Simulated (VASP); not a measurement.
# CdF2 (Fm-3m) in VASP: notebook

Runs on CdF2. Level: PBEsol. Tasks: elastic constants.

Everything below comes from runs of VASP 6.6.1. Logs are shortened: lines on timing, memory, paths and dates and some standing lists are left out, and cuts for length are marked.

### 1 The cell of the first run

It takes space group Fm-3m (No. 225, cubic). The conventional cell has a = 5.368 Å, b = 5.368 Å, c = 5.368 Å, α = 90.00°, β = 90.00°, γ = 90.00°. Within 3.1 Å of Cd (site symmetry m-3m) lie 8 F at 2.32 Å. F (site symmetry -43m) has 4 Cd at 2.32 Å and 6 F at 2.68 Å within 3.1 Å.

### 2 Elastic constants, PBEsol

The input, INCAR:

```
PREC = Accurate
ENCUT = 600
EDIFF = 1E-8
ISMEAR = 0
SIGMA = 0.01
LREAL = False
LASPH = True
NELM = 80
ALGO = Normal
ISIF = 3
LWAVE = False
LCHARG = False
GGA = PS
NBANDS = 20
IBRION = 6
NFREE = 2
POTIM = 0.015
NSW = 1
```

The input, KPOINTS:

```
Automatic mesh
0
Gamma
  6 6 6
```

The input, POSCAR:

```
CdF2
1.0
    0.0000000000      2.6838709449      2.6838709449
    2.6838709449      0.0000000000      2.6838709449
    2.6838709449      2.6838709449      0.0000000000
Cd F
1 2
Direct
    0.0000000000      0.0000000000      0.0000000000
    0.2500000000      0.2500000000      0.2500000000
    0.7500000000      0.7500000000      0.7500000000
```

Potentials or basis: VASP PAW PBE potentials, release 64 (Cd, F).

Command:

```bash
> cat potpaw_PBE.64/Cd/POTCAR potpaw_PBE.64/F/POTCAR > POTCAR
> mpirun -np 1 vasp_std > vasp.out
```

OUTCAR:

```text
PREC = Accurate
   ENCUT = 600
   EDIFF = 1E-8
   ISMEAR = 0
   LREAL = False
   LASPH = True
   NELM = 80
   ISIF = 3
   GGA = PS
   IBRION = 6
   NFREE = 2
   POTIM = 0.015
   NSW = 1

 ion  position               nearest neighbor table
   1  0.000  0.000  0.000-   3 2.32   3 2.32   3 2.32   2 2.32   2 2.32   2 2.32   3 2.32   2 2.32

   2  0.250  0.250  0.250-   1 2.32   1 2.32   1 2.32   1 2.32
   3  0.750  0.750  0.750-   1 2.32   1 2.32   1 2.32   1 2.32

  LATTYP: Found a face centered cubic cell.
 ALAT       =     5.3677418898

  Lattice vectors:

 A1 = (   0.0000000000,   2.6838709449,   2.6838709449)
 A2 = (   2.6838709449,   0.0000000000,   2.6838709449)
 A3 = (   2.6838709449,   2.6838709449,   0.0000000000)

Analysis of symmetry for initial positions (statically):
=====================================================================
 Subroutine PRICEL returns:
 Original cell was already a primitive cell.

 Routine SETGRP: Setting up the symmetry group for a
 face centered cubic supercell.

 Subroutine GETGRP returns: Found 48 space group operations
 (whereof 48 operations were pure point group operations)
 out of a pool of 48 trial point group operations.

The static configuration has the point symmetry O_h .

Analysis of symmetry for dynamics (positions and initial velocities):
=====================================================================
 Subroutine PRICEL returns:
 Original cell was already a primitive cell.

 Routine SETGRP: Setting up the symmetry group for a
 face centered cubic supercell.

 Subroutine GETGRP returns: Found 48 space group operations
 (whereof 48 operations were pure point group operations)
 out of a pool of 48 trial point group operations.

The dynamic configuration has the point symmetry O_h .

 Subroutine INISYM returns: Found 48 space group operations
 (whereof 48 operations are pure point group operations),
 and found     1 'primitive' translations

----------------------------------------------------------------------------------------

                                     Primitive cell

  volume of cell :      38.6647

  direct lattice vectors                    reciprocal lattice vectors
     0.000000000  2.683870945  2.683870945    -0.186298079  0.186298079  0.186298079
     2.683870945  0.000000000  2.683870945     0.186298079 -0.186298079  0.186298079
     2.683870945  2.683870945  0.000000000     0.186298079  0.186298079 -0.186298079

  length of vectors
     3.795566690  3.795566690  3.795566690     0.322677737  0.322677737  0.322677737

  position of ions in fractional coordinates (direct lattice)
     0.000000000  0.000000000  0.000000000
     0.250000000  0.250000000  0.250000000
     0.750000000  0.750000000  0.750000000

  ion indices of the primitive-cell ions
   primitive index   ion index
                 1           1
                 2           2
                 3           3

----------------------------------------------------------------------------------------

 KPOINTS: Automatic mesh

Automatic generation of k-mesh.
 Grid dimensions read from file:
 generate k-points for:    6    6    6

 Generating k-lattice:

[... 89 lines left out ...]
   NGX = 15   NGY = 15   NGZ = 15

--------------------------------------- Ionic step        1  -------------------------------------------

 number of electron      25.9999980 magnetization

 Free energy of the ion-electron system (eV)
  ---------------------------------------------------
  ext. energy  EPLUGINS =         0.00000000
  ---------------------------------------------------
  free energy    TOTEN  =       -11.59273447 eV

  energy without entropy =      -11.59273447  energy(sigma->0) =      -11.59273447

------------------------ aborting loop because EDIFF is reached ----------------------------------------

  FORCE on cell =-STRESS in cart. coord.  units (eV):
  Direction    XX          YY          ZZ          XY          YZ          ZX
  --------------------------------------------------------------------------------------
  -------------------------------------------------------------------------------------
  Total        0.4026055      0.4026055      0.4026055      0.0000000     -0.0000000      0.0000000
  in kB       16.6830496     16.6830496     16.6830496      0.0000000     -0.0000000      0.0000000
  external PRESSURE =      16.6830496 kB  Pullay stress =       0.0000000 kB
[... 92 lines left out ...]
  FREE ENERGIE OF THE ION-ELECTRON SYSTEM (eV)
  ---------------------------------------------------
  free  energy   TOTEN  =       -11.5814317142 eV

  energy  without entropy=      -11.5814317142  energy(sigma->0) =      -11.58143171

[... ionic steps 4 to 14 ...]

--------------------------------------- Ionic step       15  -------------------------------------------

 number of electron      25.9999984 magnetization

------------------------ aborting loop because EDIFF is reached ----------------------------------------
[... 69 lines left out ...]
--------------------------------------- Ionic step       17  -------------------------------------------

 number of electron      25.9999984 magnetization

 Free energy of the ion-electron system (eV)
  ---------------------------------------------------
  ext. energy  EPLUGINS =         0.00000000
  ---------------------------------------------------
  free energy    TOTEN  =       -11.59219755 eV

  energy without entropy =      -11.59219755  energy(sigma->0) =      -11.59219755

 E-fermi :  -1.3201     XC(G=0): -10.7710

 val. band max:       -1.3796057185   @ k =   0.1667  -0.3333   0.5000
 cond. band min:       1.5833005733   @ k =   0.0000   0.0000   0.0000
 fundamental gap:      2.9629062918
 Fermi energy:        -1.3201470768

 k-point     1 :       0.0000    0.0000    0.0000
  band No.  band energies     occupation
      1     -22.1417      2.00000
      2     -20.9723      2.00000
      3      -7.0364      2.00000
      4      -7.0253      2.00000
      5      -7.0144      2.00000
      6      -5.7226      2.00000
[... 541 lines left out ...]
     19      17.5163      0.00000
     20      19.9498      0.00000

 [... further k-points ...]
[... 5 lines left out ...]
  --------------------------------------------------------------------------------------
  -------------------------------------------------------------------------------------
  Total        0.4059508      0.4044002      0.4044002      0.0000000      0.0363894      0.0000000
  in kB       16.8216699     16.7574174     16.7574174      0.0000000      1.5078942      0.0000000
  external PRESSURE =      16.7788349 kB  Pullay stress =       0.0000000 kB
[... 18 lines left out ...]
  FREE ENERGIE OF THE ION-ELECTRON SYSTEM (eV)
  ---------------------------------------------------
  free  energy   TOTEN  =       -11.5921975522 eV

  energy  without entropy=      -11.5921975522  energy(sigma->0) =      -11.59219755

 INTERNAL STRAIN TENSORS FROM STRAINED CELLS
 ============================================

 INTERNAL STRAIN TENSOR FOR ION    1 for displacements in x,y,z  (eV/Angst):
          X           Y           Z          XY          YZ          ZX
  --------------------------------------------------------------------------------
  x     0.00000    -0.00000    -0.00000     0.00000    -0.00000    -0.00000
  y    -0.00000     0.00000     0.00000     0.00000    -0.00000     0.00000
  z    -0.00000    -0.00000     0.00000     0.00000     0.00000     0.00000

 INTERNAL STRAIN TENSORS FROM DISPLACED ATOMS
 ============================================

 INTERNAL STRAIN TENSOR FOR ION    1 for displacements in x,y,z  (eV/Angst):
          X           Y           Z          XY          YZ          ZX
  --------------------------------------------------------------------------------
  x     0.00000     0.00000     0.00000     0.00000     0.00000     0.00000
  y     0.00000     0.00000     0.00000     0.00000     0.00000     0.00000
  z     0.00000     0.00000     0.00000     0.00000     0.00000     0.00000

 INTERNAL STRAIN TENSOR FOR ION    3 for displacements in x,y,z  (eV/Angst):
          X           Y           Z          XY          YZ          ZX
  --------------------------------------------------------------------------------
  x    -0.00000     0.00000     0.00000     0.00000     2.42416     0.00000
  y     0.00000     0.00000     0.00000     0.00000     0.00000     2.42416
  z     0.00000     0.00000    -0.00000     2.42416     0.00000     0.00000

 Eigenvectors and eigenvalues of the dynamical matrix
 ----------------------------------------------------

   1 f  =    9.330641 THz    58.626147 2PiTHz  311.236688 cm-1    38.588414 meV
             X         Y         Z           dx          dy          dz
      0.000000  0.000000  0.000000    -0.000000    0.000000   -0.000000
      1.341935  1.341935  1.341935     0.174092   -0.685341   -0.000000
      4.025806  4.025806  4.025806    -0.174092    0.685341    0.000000
[... 43 lines left out ...]
   9 f/i=    0.002828 THz     0.017767 2PiTHz    0.094323 cm-1     0.011694 meV
             X         Y         Z           dx          dy          dz
      0.000000  0.000000  0.000000     0.566589   -0.652690    0.000000
      1.341935  1.341935  1.341935     0.233143   -0.268572    0.000000
      4.025806  4.025806  4.025806     0.233143   -0.268572    0.000000

--------------------------------------------------------------------------------------------------------

 ELASTIC MODULI CONTR FROM IONIC RELAXATION (kBar)
 Direction    XX          YY          ZZ          XY          YZ          ZX
 --------------------------------------------------------------------------------
 XX          -0.0000      0.0000      0.0000     -0.0000      0.0000     -0.0000
 YY           0.0000     -0.0000     -0.0000     -0.0000     -0.0000     -0.0000
 ZZ           0.0000     -0.0000     -0.0000      0.0000     -0.0000     -0.0000
 XY          -0.0000     -0.0000      0.0000    -71.9643      0.0000      0.0000
 YZ           0.0000     -0.0000     -0.0000      0.0000    -71.9643      0.0000
 ZX          -0.0000     -0.0000     -0.0000      0.0000      0.0000    -71.9643
 --------------------------------------------------------------------------------

 TOTAL ELASTIC MODULI (kBar)
 Direction    XX          YY          ZZ          XY          YZ          ZX
 --------------------------------------------------------------------------------
 XX        1879.5131    785.7529    785.7529     -0.0000      0.0000     -0.0000
 YY         785.7529   1879.5131    785.7529      0.0000      0.0000     -0.0000
 ZZ         785.7529    785.7529   1879.5131     -0.0000      0.0000     -0.0000
 XY          -0.0000      0.0000     -0.0000    229.1307      0.0000      0.0000
 YZ           0.0000      0.0000      0.0000      0.0000    229.1307      0.0000
 ZX          -0.0000     -0.0000     -0.0000      0.0000      0.0000    229.1307
 --------------------------------------------------------------------------------
```

Run time: 4.5 min. Hardware: 1 thread of AMD EPYC 9R45 (Zen 5), shared host; peak memory 0.22 GiB.

Results:

```yaml
Elastic_constants_C11_C12_C44: 190, 80, 23 GPa
Voigt_bulk_modulus: 117 GPa
Highest_phonon_frequency_at_Γ_LO-TO_splitting_left_out: 311 cm⁻¹
```

Phonon frequencies in cm⁻¹ (negative: imaginary):
| q point | frequencies |
| --- | --- |
| (0.000, 0.000, 0.000) | 0 0 0 233 233 233 311 311 311 |

Elastic tensor in Voigt notation (GPa, in the Cartesian axes of the cell as first typed):
```
190  80  80   0   0   0
 80 190  80   0   0   0
 80  80 190   0   0   0
  0   0   0  23   0   0
  0   0   0   0  23   0
  0   0   0   0   0  23
```

Clamped-ion elastic tensor (GPa):
```
190  80  80   0   0   0
 80 190  80   0   0   0
 80  80 190   0   0   0
  0   0   0  30   0   0
  0   0   0   0  30   0
  0   0   0   0   0  30
```

Pressure term: the cell is under a pressure of 1.7 GPa, the mean of the first three numbers on OUTCAR's first "in kB" line. By the convention of its IBRION = 6 tables, VASP leaves the pressure out of the nine constants of the upper-left block (C11, C12, …, C33). The slopes of stress against strain, which give the moduli and decide stability, include it. So 1.7 GPa was added to those nine, and the others, such as C44, are unchanged. That makes C11 190 GPa in place of 188, and the Voigt bulk modulus 117 GPa in place of 115. The table in the OUTCAR excerpt is as VASP printed it.

Caveat: the cell is under stress, which shifts elastic constants; the PAW data sets were made with another functional, which shifts forces and pressure a little.

### 3 Elastic constants, PBEsol

This run uses another cell than the first one, of 13.01 Å³/atom.

The input, INCAR:

```
  PREC = Accurate
  ENCUT = 600
  EDIFF = 1E-8
  ISMEAR = 0
  SIGMA = 0.01
  LREAL = F
  LASPH = T
  NELM = 80
  ALGO = Normal
  ISIF = 3
  LWAVE = F
  LCHARG = T
  GGA = PS
  NBANDS = 20
  IBRION = 6
  NFREE = 2
  POTIM = 0.015
  NSW = 1
```

The input, KPOINTS:

```
regular mesh
0
Gamma
  6 6 6
```

The input, POSCAR:

```
CdF2
1.0
    0.0000000000      2.6921157986      2.6921157986
    2.6921157986      0.0000000000      2.6921157986
    2.6921157986      2.6921157986      0.0000000000
Cd F
1 2
Direct
    0.0000000000      0.0000000000      0.0000000000
    0.2500000000      0.2500000000      0.2500000000
    0.7500000000      0.7500000000      0.7500000000
```

Potentials or basis: VASP PAW PBE potentials, release 64 (Cd, F).

Command:

```bash
> cat potpaw_PBE.64/Cd/POTCAR potpaw_PBE.64/F/POTCAR > POTCAR
> mpirun -np 1 vasp_std > vasp.out
```

Wall time 4.5 min (1 thread of AMD EPYC 9R45 (Zen 5), shared host); peak memory 0.22 GiB.

The run converged. Its results:

```yaml
Elastic_constants_C11_C12_C44: 184, 75, 22 GPa
Voigt_bulk_modulus: 112 GPa
Highest_phonon_frequency_at_Γ_LO-TO_splitting_left_out: 306 cm⁻¹
```

Phonon frequencies in cm⁻¹ (negative: imaginary):
```csv
q point,frequencies
"(0.000, 0.000, 0.000)",0 0 0 227 227 227 306 306 306
```

Elastic tensor in Voigt notation (GPa, in the Cartesian axes of the cell as first typed):
```
184  75  75   0   0   0
 75 184  75   0   0   0
 75  75 184   0   0   0
  0   0   0  22   0   0
  0   0   0   0  22   0
  0   0   0   0   0  22
```

Clamped-ion elastic tensor (GPa):
```
184  75  75   0   0   0
 75 184  75   0   0   0
 75  75 184   0   0   0
  0   0   0  28   0   0
  0   0   0   0  28   0
  0   0   0   0   0  28
```

Pressure term: here the cell is under a pressure of 0.61 GPa, so 0.61 GPa was added to the nine constants of the upper-left block (C11, C12, …, C33). That makes C11 184 GPa in place of 183, and the Voigt bulk modulus 112 GPa in place of 111.

Caveat: the PAW data sets were made with another functional, which shifts forces and pressure a little.
